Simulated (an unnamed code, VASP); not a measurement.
One calculation of CuF, two programs

```
Cu F
1.0
     2.73846    0.00000    0.00000
     0.00000    2.73846    0.00000
     0.00000    0.00000    2.73846
Cu F
1 1
Cartesian
  0.0000 0.0000 0.0000
  1.3692 1.3692 1.3692
```

Alike in both runs: task single point; functional PBE-based screened hybrid with 40 % exact exchange with a share of 0.4 of exact exchange and HFSCREEN = 0.3; k mesh 4 × 4 × 4; occupations fermi-dirac, width 0.02 eV; no spin polarisation.

```csv
,VASP,unnamed code
version,VASP 6.6.1,unnamed code
potentials or method,"VASP PAW PBE potentials, release 64 (Cu, F)",plane waves
plane-wave cutoff (eV),520,420
valence electrons in the cell,18,26
```

The unnamed code gave:

| Quantity | Value |
| --- | --- |
| gap on the k mesh at the Fermi level (eV) | 1.29 |
| pressure (GPa) | 2.0 |

Question: What did VASP give for the same quantities?

Answer: gap on the k mesh at the Fermi level (eV): 1.09; pressure (GPa): 2.0.

VASP's potentials were made for PBE, not for PBE-based screened hybrid with 40 % exact exchange. VASP's potentials hold 18 valence electrons a cell and the unnamed code's 26, so a difference there can come from the potentials and not from the codes. The unnamed code's warnings: stress exchange threshold loose, stress scf threshold loose.

The k mesh is coarse, so the values compare programs but aren't converged.

Run times:

- unnamed code: 5.5 s of wall time on 4 threads of an Arm Neoverse N1, started by `dft run input.yaml --threads 4 --pin off --max-ram 3686MiB --backend cpu --events-out ev --progress --plain --runs-dir out`.

Each run was timed once on a shared host, so it is rough. A time includes anything else that the run computed. The unnamed code was a development build. These times show the scale of the cost.
